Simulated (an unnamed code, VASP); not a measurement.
## One calculation of Ge, two programs

```
Ge
1.0
     4.05558    0.00000    0.00000
    -2.02779    3.51224    0.00000
     0.00000    0.00000    6.70175
Ge
4
Cartesian
  2.0278 1.1707 0.4213
  0.0000 2.3415 3.7722
  2.0278 1.1707 2.9296
  0.0000 2.3415 6.2804
```

Change from the starting cell: equal strain along all axes, cell held, atoms relaxed: +1.5 %.

Alike in both runs: functional r2SCAN; k mesh 12 × 12 × 6; occupations gaussian, width 0.01 eV; no spin polarisation.

The unnamed code relaxed the structure, and its values are those at the end. VASP's run is a single point on that final structure, the one shown.

|  | VASP | unnamed code |
| --- | --- | --- |
| version | VASP 6.6.1 | unnamed code |
| potentials or method | VASP PAW PBE potentials, release 64 (Ge_d) | scalar-relativistic, plane waves, PAW |
| plane-wave cutoff (eV) | 520 | 500 |
| valence electrons in the cell | 56 | 56 |

VASP gave:

```
gap on the k mesh at the Fermi level (eV) : 0.04
least direct gap on the mesh (eV)         : 0.04
pressure (GPa)                            : -2.8
```

What did the unnamed code give for the same quantities?

gap on the k mesh at the Fermi level (eV): 0.02; least direct gap on the mesh (eV): 0.02; pressure (GPa): -2.8.

VASP's potentials were made for PBE, not for r2SCAN. With one functional, cell and mesh, what is left measures potentials, basis and numerics. The unnamed code's warnings: stress scf threshold loose.

Run times:

- unnamed code: 115 s of wall time on 1 thread of an Intel Xeon at 2.5 GHz (Skylake/Cascade Lake), started by `dft run input.yaml --threads 1 --pin off --max-ram 2560MiB --backend cpu --events-out ev --progress --plain --runs-dir out`.

Each time is that of a single run on a host shared with other jobs, which can slow it. The unnamed code's time covers its whole relaxation, of 2 steps. The unnamed code was a development build. These times show the scale of the cost.
